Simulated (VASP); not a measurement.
The system is Tm3F.

```
Tm F
1.0
     3.33153    0.00000    0.00000
     0.00000    3.33153    0.00000
     0.00000    0.00000    8.61536
Tm F
3 1
Direct
  0.00000 0.00000 0.50000
  0.50000 0.50000 0.78286
  0.50000 0.50000 0.21714
  0.00000 0.00000 0.00000
```

The cell was generated, and may not be a known phase.

| Property | Result |
| --- | --- |
| Program | VASP 6.6.1 |
| Task | relaxation of cell and atoms |
| Functional | PBE |
| Potentials or basis | VASP PAW PBE potentials, release 64 (Tm_3, F), 4f in core |
| Cutoff | 600 eV |
| k mesh | 14 × 14 × 6 |
| Occupations | gaussian, width 0.1 eV |
| Spin | no spin polarisation |

At the start: pressure 0.3 GPa; volume 23.91 Å³/atom.

Problem. Where does the relaxation end?

Solution. Over 8 steps the energy falls by 2.1 meV/atom; space group P4/mmm (No. 123, to 0.1 Å) before and after.

Step by step:
```csv
step,energy change (eV),largest force (eV/Å),pressure (GPa),volume (Å³)
1,0.0000,0.1611,0.30,95.62
2,-0.0043,0.1083,-0.07,96.24
3,-0.0053,0.0703,-0.33,96.69
4,-0.0069,0.0540,-0.11,96.12
5,-0.0072,0.0420,0.05,95.70
6,-0.0077,0.0287,0.03,95.67
7,-0.0081,0.0121,0.00,95.58
8,-0.0082,0.0001,0.01,95.61
```

Final structure:
```xyz
4
Lattice="3.3198 0.0000 0.0000 0.0000 3.3198 0.0000 0.0000 0.0000 8.6752" Properties=species:S:1:pos:R:3 pbc="T T T"
Tm    0.0000    0.0000    4.3376
Tm    1.6599    1.6599    6.8309
Tm    1.6599    1.6599    1.8443
F     0.0000    0.0000    0.0000
```

Caveat: the run has no spin polarisation.

The PBE cell relaxation behind this (4 atoms in its input) took 13 min of wall time on one MPI rank of Intel Xeon 6975P-C (Granite Rapids). Launch command: `mpirun -np 1 vasp_std > vasp.out`. The host was shared, so the time is rough.
